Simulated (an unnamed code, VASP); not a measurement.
**Ti5Si: VASP beside the unnamed code**

```xyz
6
Lattice="6.3829 0.0000 0.0000 0.0000 6.3829 0.0000 0.0000 0.0000 2.8144" Properties=species:S:1:pos:R:3 pbc="T T T"
Ti    4.8008    4.8008    1.4072
Ti    1.5820    1.5820    1.4072
Ti    1.5820    4.8008    1.4072
Ti    4.8008    1.5820    1.4072
Ti    3.1914    3.1914    0.0000
Si    0.0000    0.0000    0.0000
```

Alike in both runs: functional PBE; k mesh 6 × 6 × 14; occupations gaussian, width 0.1 eV; no spin polarisation.

The unnamed code relaxed the structure, and its values are those at the end. VASP's run is a single point on that final structure, the one shown.

|  | VASP | unnamed code |
| --- | --- | --- |
| version | VASP 6.6.1 | unnamed code |
| potentials or method | VASP PAW PBE potentials, release 64 (Ti_sv, Si) | scalar-relativistic, plane waves, PAW |
| plane-wave cutoff (eV) | 550 | 420 |
| valence electrons in the cell | 64 | 64 |

The unnamed code gave:

```
gap on the k mesh at the Fermi level (eV) : none
pressure (GPa)                            : 0.0
rms of the force components (eV/Å)        : 0.000
```

Q: Estimate VASP's values.

A: gap on the k mesh at the Fermi level (eV): none; pressure (GPa): -0.2; rms of the force components (eV/Å): 0.005.

A gap of «none» marks a metal or a gap that the smearing closes.

Time and hardware:

|  | VASP | unnamed code |
| --- | --- | --- |
| wall time | not given | 29 s |
| run on | 4 cores (one MPI rank each) | 1 thread |
| processor | Intel Xeon Platinum 8488C (Sapphire Rapids) | AMD EPYC 9R45 (Zen 5) |
| launch command | `mpirun -np 4 vasp_std > vasp.out` | `dft run input.yaml --threads 1 --pin off --max-ram 2560MiB --backend cpu --events-out ev --progress --plain --runs-dir out` |

Each run was timed once on a shared host, so it is rough. The unnamed code's time covers its whole relaxation, of 4 steps. The unnamed code was a development build. These times show the scale of the cost.
